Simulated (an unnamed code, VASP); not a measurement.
## OsBrCl in VASP and in the unnamed code

Contents of INCAR:

```
SYSTEM = OsBrCl
PREC = Accurate
ENCUT = 420
EDIFF = 1E-6
ISMEAR = 0
SIGMA = 0.01
LREAL = .FALSE.
LASPH = .TRUE.
NELM = 120
ALGO = Normal
ISIF = 2
LWAVE = .FALSE.
LCHARG = .FALSE.
LDIPOL = .TRUE.
IDIPOL = 3
DIPOL = 0.5 0.5 0.296
GGA = PE
NBANDS = 22
GGA_COMPAT = .FALSE.
NELMDL = -8
```

File KPOINTS:

```
regular mesh
0
G
  12 12 1
  0 0 0
```

File POSCAR:

```
OsBrCl
1.0
    3.5406920211      0.0000000000      0.0000000000
   -1.7703460106      3.0663292372      0.0000000000
    0.0000000000      0.0000000000     30.3612913624
Os Cl Br
1 1 1
Direct
    0.3333333333      0.6666666667      0.2897904375
    0.6666666667      0.3333333333      0.3504258588
    0.6666666667      0.3333333333      0.2490739410
```

Input for the unnamed code:

```yaml
crystal:
  lattice:
    - [3.5406920211, 0.0, 0.0]
    - [-1.7703460106, 3.0663292372, 0.0]
    - [0.0, 0.0, 30.3612913624]
  atoms:
    - { symbol: Os, position: [0.3333333333, 0.6666666667, 0.2897904375] }
    - { symbol: Cl, position: [0.6666666667, 0.3333333333, 0.3504258588] }
    - { symbol: Br, position: [0.6666666667, 0.3333333333, 0.249073941] }
  periodic: [true, true, false]
kpoints:
  mp_grid: { grid: [12, 12, 1] }
  band_path:
    path:
      - [0.0, 0.0, 0.0]
      - [0.5, 0.0, 0.0]
      - [0.3333333333, 0.3333333333, 0.0]
      - [0.0, 0.5, 0.0]
      - [0.45, 0.1, 0.0]
    npoints: 1
hamiltonian:
  xc: pbe
scf:
  occupations: { method: fixed }
  n_extra_bands: 4
output:
  forces: true
  stress: true
  eigenvalues: true
```

Alike in both runs: task single point; functional PBE; k mesh 12 × 12 × 1; no spin polarisation.

|  | VASP | unnamed code |
| --- | --- | --- |
| version | VASP 6.6.1 | unnamed code |
| potentials or method | VASP PAW PBE potentials, release 64 (Os_sv_GW, Cl, Br) | plane waves, PAW |
| plane-wave cutoff (eV) | 420 | 420 |
| occupations | gaussian, width 0.01 eV | fixed |
| valence electrons in the cell | 30 | 30 |

```csv
,VASP,unnamed code,unnamed code less VASP
gap on the k mesh at the Fermi level (eV),0.35,0.35,-0.001
rms of the force components (eV/Å),0.068,0.064,-0.0034
```

Atom by atom the forces differ by 0.018 eV/Å (rms over components).

Spin-orbit coupling is off throughout.

Run times:

|  | VASP | unnamed code |
| --- | --- | --- |
| wall time | not given | 16 s |
| run on | 1 core | 2 threads |
| processor | Intel Xeon Platinum 8259CL (Skylake/Cascade Lake) | Arm Neoverse N1 |
| launch command | `mpirun -np 1 vasp_std > vasp.out` | `dft run input.yaml --threads 2 --pin off --max-ram 2764MiB --backend cpu --events-out ev --progress --plain --runs-dir out` |

Each run was timed once on a shared host, so it is rough. A time includes anything else that the run computed. The unnamed code was a development build.
